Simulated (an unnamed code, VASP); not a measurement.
Te in VASP and in the unnamed code

```
Te
1.0
     4.44693    0.00000    0.00000
    -2.22347    3.85115    0.00000
     0.00000    0.00000    5.91492
Te
3
Direct
  0.73100 0.73100 0.50000
  0.00000 0.26900 0.83333
  0.26900 0.00000 0.16667
```

Alike in both runs: task single point; functional LDA; k mesh 7 × 7 × 5; occupations tetrahedron; non-collinear spin, spin-orbit coupling.

|  | VASP | unnamed code |
| --- | --- | --- |
| version | VASP 6.6.1 | unnamed code |
| potentials or method | VASP PAW LDA potentials, release 64 (Te) | unnamed-code PAW |
| plane-wave cutoff (eV) | 520 | 420 |
| valence electrons in the cell | 18 | 48 |

```tsv
	VASP	unnamed code	unnamed code less VASP
pressure (GPa)	-1.3	-1.4	-0.11
traceless stress, the component that is largest in VASP (GPa)	0.30	0.24	-0.061
rms of the force components (eV/Å)	0.082	0.063	-0.0185
```

LDA's correlation is that of Perdew and Zunger in VASP and of Perdew and Wang (1992) in the unnamed code. Atom by atom the forces differ by 0.019 eV/Å (rms over components). VASP's potentials hold 18 valence electrons a cell and the unnamed code's 48, so a difference there can come from the potentials and not from the codes.

Noted on the unnamed code's run: odd divisions of the mesh miss points on the zone boundary, where band edges often lie, so the gap on the mesh can be too wide.

Time and hardware:

|  | VASP | unnamed code |
| --- | --- | --- |
| wall time | not given | 12 s |
| run on | 1 core | 2 threads |
| processor | Intel Xeon Platinum 8124M (Skylake/Cascade Lake) | Intel Xeon Platinum 8488C (Sapphire Rapids) |
| launch command | `mpirun -np 1 vasp_ncl > vasp.out` | `dft run input.yaml --threads 2 --pin off --max-ram 5120MiB --backend cpu --events-out ev --progress --plain --runs-dir out` |

Each run was timed once on a host shared with other jobs, which can slow it. A run may also have computed things that aren't shown. The unnamed code was a development build. These times show the scale of the cost.
